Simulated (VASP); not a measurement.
# SnSe2 (P-3m1) in VASP: single point with PBE

Aim: the single point of SnSe2 with PBE.

Program: VASP 6.6.1. These are calculated values, not measurements. Logs are shortened: lines on timing, memory, paths and dates and some standing lists are left out, and cuts for length are marked.

## (1) The cell of the first run

It takes space group P-3m1 (No. 164, trigonal). Conventional cell: a = 3.911 Å, b = 3.911 Å, c = 6.297 Å, α = 90.00°, β = 90.00°, γ = 120.00°. Within 3.6 Å of Sn (site symmetry -3m) lie 6 Se at 2.75 Å. Within 3.6 Å of Se (site symmetry 3m) lie 3 Sn at 2.75 Å.

## (2) Single point, PBE

Contents of INCAR:

```
ALGO = Normal ; EDIFF = 1E-6
ENCUT = 500 ; GGA = PE
GGA_COMPAT = F ; ISIF = 2
ISMEAR = 0 ; LASPH = T
LCHARG = F ; LREAL = F
LWAVE = F ; NBANDS = 20
NELM = 120 ; PREC = Accurate
SIGMA = 0.01
```

Contents of KPOINTS:

```
k-points
0
Gamma
  6 6 3
```

Contents of POSCAR:

```
SnSe2
1.0
    3.9106997631      0.0000000000      0.0000000000
   -1.9553498816      3.3867653414      0.0000000000
    0.0000000000      0.0000000000      6.2965242090
Sn Se
1 2
Direct
    0.0000000000      0.0000000000      0.0000000000
    0.3333333333      0.6666666667      0.2500113197
    0.6666666667      0.3333333333      0.7499886803
```

Potentials or basis: VASP PAW PBE potentials, release 64 (Sn_d, Se).

Command:

```bash
cat potpaw_PBE.64/Sn_d/POTCAR potpaw_PBE.64/Se/POTCAR > POTCAR
mpirun -np 1 vasp_std > vasp.out
```

OUTCAR:

```text
EDIFF = 1E-6
   ENCUT = 500
   GGA = PE
   ISIF = 2
   ISMEAR = 0
   LASPH = T
   LREAL = F
   NELM = 120
   PREC = Accurate

 ion  position               nearest neighbor table
   1  0.000  0.000  0.000-   2 2.75   3 2.75   3 2.75   2 2.75   3 2.75   2 2.75
   2  0.333  0.667  0.250-   1 2.75   1 2.75   1 2.75
   3  0.667  0.333  0.750-   1 2.75   1 2.75   1 2.75

  LATTYP: Found a hexagonal cell.
 ALAT       =     3.9106997631
 C/A-ratio  =     1.6100760965

  Lattice vectors:

 A1 = (   3.9106997631,   0.0000000000,   0.0000000000)
 A2 = (  -1.9553498816,   3.3867653414,   0.0000000000)
 A3 = (   0.0000000000,   0.0000000000,   6.2965242090)

Analysis of symmetry for initial positions (statically):
=====================================================================
 Subroutine PRICEL returns:
 Original cell was already a primitive cell.

 Routine SETGRP: Setting up the symmetry group for a
 hexagonal supercell.

 Subroutine GETGRP returns: Found 12 space group operations
 (whereof 12 operations were pure point group operations)
 out of a pool of 24 trial point group operations.

The static configuration has the point symmetry D_3d.

Analysis of symmetry for dynamics (positions and initial velocities):
=====================================================================
 Subroutine PRICEL returns:
 Original cell was already a primitive cell.

 Routine SETGRP: Setting up the symmetry group for a
 hexagonal supercell.

 Subroutine GETGRP returns: Found 12 space group operations
 (whereof 12 operations were pure point group operations)
 out of a pool of 24 trial point group operations.

The dynamic configuration has the point symmetry D_3d.

 Subroutine INISYM returns: Found 12 space group operations
 (whereof 12 operations are pure point group operations),
 and found     1 'primitive' translations

----------------------------------------------------------------------------------------

                                     Primitive cell

  volume of cell :      83.3951

  direct lattice vectors                    reciprocal lattice vectors
     3.910699763  0.000000000  0.000000000     0.255708712  0.147633494  0.000000000
    -1.955349882  3.386765341  0.000000000     0.000000000  0.295266988  0.000000000
     0.000000000  0.000000000  6.296524209     0.000000000  0.000000000  0.158817781

  length of vectors
     3.910699763  3.910699763  6.296524209     0.295266988  0.295266988  0.158817781

  position of ions in fractional coordinates (direct lattice)
     0.000000000  0.000000000  0.000000000
     0.333333333  0.666666667  0.250011320
     0.666666667  0.333333333  0.749988680

  ion indices of the primitive-cell ions
   primitive index   ion index
                 1           1
                 2           2
                 3           3

----------------------------------------------------------------------------------------

 KPOINTS: k-points

Automatic generation of k-mesh.
 Grid dimensions read from file:
 generate k-points for:    6    6    3

 Generating k-lattice:

  Cartesian coordinates                     Fractional coordinates (reciprocal lattice)
     0.042618119  0.024605582  0.000000000     0.166666667  0.000000000  0.000000000
     0.000000000  0.049211165  0.000000000     0.000000000  0.166666667  0.000000000
     0.000000000  0.000000000  0.052939260     0.000000000  0.000000000  0.333333333

  Length of vectors
     0.049211165  0.049211165  0.052939260

  Shift w.r.t. Gamma in fractional coordinates (k-lattice)
     0.000000000  0.000000000  0.000000000

 Subroutine IBZKPT returns following result:
 ===========================================

 Found     17 irreducible k-points:

 Following reciprocal coordinates:
            Coordinates               Weight
  0.000000  0.000000  0.000000      1.000000
  0.166667  0.000000  0.000000      6.000000
  0.333333  0.000000  0.000000      6.000000
  0.500000  0.000000  0.000000      3.000000
  0.166667  0.166667  0.000000      6.000000
  0.333333  0.166667  0.000000     12.000000
[... 9 lines left out ...]
 -0.166667  0.500000  0.333333     12.000000
  0.333333  0.333333  0.333333      4.000000
   k-points           NKPTS =     17   k-points in BZ     NKDIM =     17   number of bands    NBANDS=     20
   number of dos      NEDOS =    301   number of ions     NIONS =      3
   total plane-waves  NPLWV =  43200
   dimension x,y,z NGX =    30 NGY =   30 NGZ =   48
   dimension x,y,z NGXF=    60 NGYF=   60 NGZF=   96
   ions per type =               1   2
   NGX,Y,Z   is equivalent  to a cutoff of  12.75, 12.75, 12.67 a.u.
   NGXF,Y,Z  is equivalent  to a cutoff of  25.51, 25.51, 25.35 a.u.
 SYSTEM =  unknown system
   PREC   = accura    normal or accurate (medium, high low for compatibility)
   ISTART =      0    job   : 0-new  1-cont  2-samecut
   ICHARG =      2    charge: 1-file 2-atom 10-const
   ISPIN  =      1    spin polarized calculation?
   LNONCOLLINEAR =      F non collinear calculations
   LSORBIT =      F    spin-orbit coupling
   LASPH  =      T    aspherical Exc in radial PAW
   ENCUT  =  500.0 eV  36.75 Ry    6.06 a.u.   7.13  7.13 11.48*2*pi/ulx,y,z
   NELM   =    120;   NELMIN=  2; NELMDL= -5     # of ELM steps
   EDIFF  = 0.1E-05   stopping-criterion for ELM
   LREAL  =      F    real-space projection
   EDIFFG = 0.1E-04   stopping-criterion for IOM
   NSW    =      0    number of steps for IOM
   IBRION =     -1    ionic relax: 0-MD 1-quasi-New 2-CG
   NFREE  =      0    steps in history (QN), initial steepest desc. (CG)
   ISIF   =      2    stress and relaxation
   ISYM   =      2    0-nonsym 1-usesym 2-fastsym
   POTIM  = 0.5000    time-step for ionic-motion
   TEBEG  =    0.0;   TEEND  =   0.0 temperature during run
   PSTRESS=    0.0 pullay stress
   NELECT =      26.0000    total number of electrons
   NUPDOWN=      -1.0000    fix difference up-down
   EMIN   =  10.00;   EMAX   =-10.00  energy-range for DOS
   EFERMI =   0.00;   METHOD = LEGACY
   ISMEAR =     0;   SIGMA  =   0.01  broadening in eV -4-tet -1-fermi 0-gaus
   EFERMI_NEDOS =   21; number of points for ismear=-14 and -15
   IALGO  =     38    algorithm
   IMIX   =      4    mixing-type and parameters
     AMIX     =   0.40;   BMIX     =  1.00
     AMIX_MAG =   1.60;   BMIX_MAG =  1.00
  volume/ion in A,a.u.               =      27.80       187.59
  Fermi-wavevector in a.u.,A,eV,Ry     =   1.110075  2.097738 16.766014  1.232267
  Thomas-Fermi vector in A             =   2.246623
   LORBIT       =      0    0 simple, 1 ext, 2 COOP (PROOUT), +10 PAW based schemes
   GGA     = PE    functional components
   LHFCALC =     F    Hartree Fock is set to
   AEXX    =    0.0000 exact exchange contribution
   IVDW    =     0    specifies the selected vdW correction
   LEPSILON=     F    determine dielectric tensor
   LRPA    =     F    only Hartree local field effects (RPA)
 non-spin polarized calculation
 Gauss-broadening in eV      SIGMA  =   0.01
  energy-cutoff  :      500.00
  volume of cell :       83.40
 maximum number of plane-waves:      2133
 NGX is ok and might be reduce to    30

 number of electron      26.0000002 magnetization

 Free energy of the ion-electron system (eV)
  ---------------------------------------------------
  ext. energy  EPLUGINS =         0.00000000
  ---------------------------------------------------
  free energy    TOTEN  =       -11.84003838 eV

  energy without entropy =      -11.84003838  energy(sigma->0) =      -11.84003838

 E-fermi :   3.4339     XC(G=0):  -9.1100

 val. band max:        3.3401135473   @ k =   0.1667   0.0000   0.0000
 cond. band min:       4.0289829399   @ k =   0.5000   0.0000   0.3333
 fundamental gap:      0.6888693925
 Fermi energy:         3.4339329751

 k-point     1 :       0.0000    0.0000    0.0000
  band No.  band energies     occupation
      1     -17.8076      2.00000
      2     -17.8076      2.00000
      3     -17.7831      2.00000
      4     -17.7719      2.00000
      5     -17.7719      2.00000
      6     -10.0591      2.00000
[... 12 lines left out ...]
     19      12.2507      0.00000
     20      12.2507      0.00000

 k-point     2 :       0.1667    0.0000    0.0000
  band No.  band energies     occupation
      1     -17.8169      2.00000
      2     -17.8012      2.00000
      3     -17.7789      2.00000
      4     -17.7744      2.00000
      5     -17.7701      2.00000
      6      -9.8176      2.00000
[... 12 lines left out ...]
     19      11.6172      0.00000
     20      12.5385      0.00000

 k-point     3 :       0.3333    0.0000    0.0000
  band No.  band energies     occupation
      1     -17.8381      2.00000
      2     -17.7943      2.00000
      3     -17.7850      2.00000
      4     -17.7625      2.00000
      5     -17.7605      2.00000
      6      -9.1847      2.00000
[... 12 lines left out ...]
     19      12.1561      0.00000
     20      12.9865      0.00000

 k-point     4 :       0.5000    0.0000    0.0000
  band No.  band energies     occupation
      1     -17.8492      2.00000
      2     -17.7934      2.00000
      3     -17.7884      2.00000
      4     -17.7557      2.00000
      5     -17.7530      2.00000
      6      -8.6553      2.00000
[... 12 lines left out ...]
     19      13.0360      0.00000
     20      13.8553      0.00000

 k-point     5 :       0.1667    0.1667    0.0000
  band No.  band energies     occupation
      1     -17.8278      2.00000
      2     -17.7999      2.00000
      3     -17.7790      2.00000
      4     -17.7733      2.00000
      5     -17.7608      2.00000
      6      -9.3753      2.00000
[... 12 lines left out ...]
     19      10.4525      0.00000
     20      13.2107      0.00000

 k-point     6 :       0.3333    0.1667    0.0000
  band No.  band energies     occupation
      1     -17.8383      2.00000
      2     -17.8020      2.00000
      3     -17.7818      2.00000
      4     -17.7632      2.00000
      5     -17.7548      2.00000
      6      -8.7145      2.00000
[... 12 lines left out ...]
     19      11.7667      0.00000
     20      13.1346      0.00000

 k-point     7 :       0.3333    0.3333    0.0000
  band No.  band energies     occupation
      1     -17.8216      2.00000
      2     -17.8216      2.00000
      3     -17.7689      2.00000
      4     -17.7689      2.00000
      5     -17.7591      2.00000
      6      -8.2843      2.00000
[... 12 lines left out ...]
     19      11.7032      0.00000
     20      11.7032      0.00000
[... 116 lines left out ...]
 k-point    13 :       0.5000    0.0000    0.3333
  band No.  band energies     occupation
      1     -17.8492      2.00000
      2     -17.7935      2.00000
      3     -17.7884      2.00000
      4     -17.7557      2.00000
      5     -17.7530      2.00000
      6      -8.5966      2.00000
[... 12 lines left out ...]
     19      12.5886      0.00000
     20      14.2884      0.00000

 k-point    14 :       0.1667    0.1667    0.3333
  band No.  band energies     occupation
      1     -17.8278      2.00000
      2     -17.7999      2.00000
      3     -17.7790      2.00000
      4     -17.7733      2.00000
      5     -17.7608      2.00000
      6      -9.2763      2.00000
[... 12 lines left out ...]
     19      11.3048      0.00000
     20      12.1294      0.00000

 k-point    15 :       0.3333    0.1667    0.3333
  band No.  band energies     occupation
      1     -17.8384      2.00000
      2     -17.8020      2.00000
      3     -17.7818      2.00000
      4     -17.7631      2.00000
      5     -17.7548      2.00000
      6      -8.6488      2.00000
[... 12 lines left out ...]
     19      12.3781      0.00000
     20      12.9199      0.00000

 k-point    16 :      -0.1667    0.5000    0.3333
  band No.  band energies     occupation
      1     -17.8384      2.00000
      2     -17.8020      2.00000
      3     -17.7818      2.00000
      4     -17.7631      2.00000
      5     -17.7548      2.00000
      6      -8.6514      2.00000
[... 12 lines left out ...]
     19      11.6017      0.00000
     20      13.0453      0.00000

 k-point    17 :       0.3333    0.3333    0.3333
  band No.  band energies     occupation
      1     -17.8216      2.00000
      2     -17.8216      2.00000
      3     -17.7689      2.00000
      4     -17.7689      2.00000
      5     -17.7590      2.00000
      6      -8.2771      2.00000
[... 12 lines left out ...]
     19      12.2057      0.00000
     20      12.2057      0.00000

------------------------ aborting loop because EDIFF is reached ----------------------------------------

  FORCE on cell =-STRESS in cart. coord.  units (eV):
  Direction    XX          YY          ZZ          XY          YZ          ZX
  --------------------------------------------------------------------------------------
  -------------------------------------------------------------------------------------
  Total       -0.2104772     -0.2104772      0.5303218      0.0000000      0.0000000      0.0000000
  in kB       -4.0436655     -4.0436655     10.1884858      0.0000000      0.0000000      0.0000000
  external PRESSURE =       0.7003849 kB  Pullay stress =       0.0000000 kB

 VOLUME and BASIS-vectors are now :
 -----------------------------------------------------------------------------
  energy-cutoff  :      500.00
  volume of cell :       83.40
      direct lattice vectors                 reciprocal lattice vectors
     3.910699763  0.000000000  0.000000000     0.255708712  0.147633494  0.000000000
    -1.955349882  3.386765341  0.000000000     0.000000000  0.295266988  0.000000000
     0.000000000  0.000000000  6.296524209     0.000000000  0.000000000  0.158817781

 POSITION                                       TOTAL-FORCE (eV/Angst)
 -----------------------------------------------------------------------------------
      0.00000      0.00000      0.00000        -0.000000      0.000000      0.000000
     -0.00000      2.25784      1.57420         0.000000     -0.000000      0.019367
      1.95535      1.12892      4.72232         0.000000      0.000000     -0.019367
 -----------------------------------------------------------------------------------
    total drift:                                0.000000     -0.000000      0.000000

  FREE ENERGIE OF THE ION-ELECTRON SYSTEM (eV)
  ---------------------------------------------------
  free  energy   TOTEN  =       -11.8400383754 eV

  energy  without entropy=      -11.8400383754  energy(sigma->0) =      -11.84003838
```

Run time: 30 s. Hardware: 1 thread of Intel Xeon 8481C, shared host; peak memory 0.2 GiB.

What came out:

```
Free energy            : -11.8400 eV
Pressure               : 0.1 GPa
Largest force          : 0.019 eV/Å
Band gap on the k mesh : 0.69 eV (least direct gap 0.79 eV)
```

Forces in eV/Å, atoms in the order of the input:
```
Sn   0.000  0.000  0.000
Se   0.000  0.000  0.019
Se   0.000  0.000 -0.019
```

Stress tensor (GPa, compression positive):
```
-0.40  0.00  0.00
 0.00 -0.40  0.00
 0.00  0.00  1.02
```

Levels at points of the mesh, in eV from the valence-band top:
| k point | band 10 | band 11 | band 12 | band 13 | band 14 | band 15 | band 16 | band 17 |
| --- | --- | --- | --- | --- | --- | --- | --- | --- |
| (0.00, 0.00, 0.00) | -0.57 | -0.30 | -0.30 | 0.00 | 0.79 | 2.95 | 4.52 | 4.52 |
| (0.50, 0.00, 0.00) | -2.59 | -2.35 | -1.02 | -0.23 | 1.09 | 3.74 | 5.30 | 5.54 |

Caveat: semilocal functionals underestimate gaps, and a narrow one can read as zero; spin-orbit coupling is left out, which moves the levels of the heavy elements; this functional lacks dispersion, which binds layers or chains, so the pressure and a relaxed spacing across them are unreliable. A k mesh can miss the band edges.
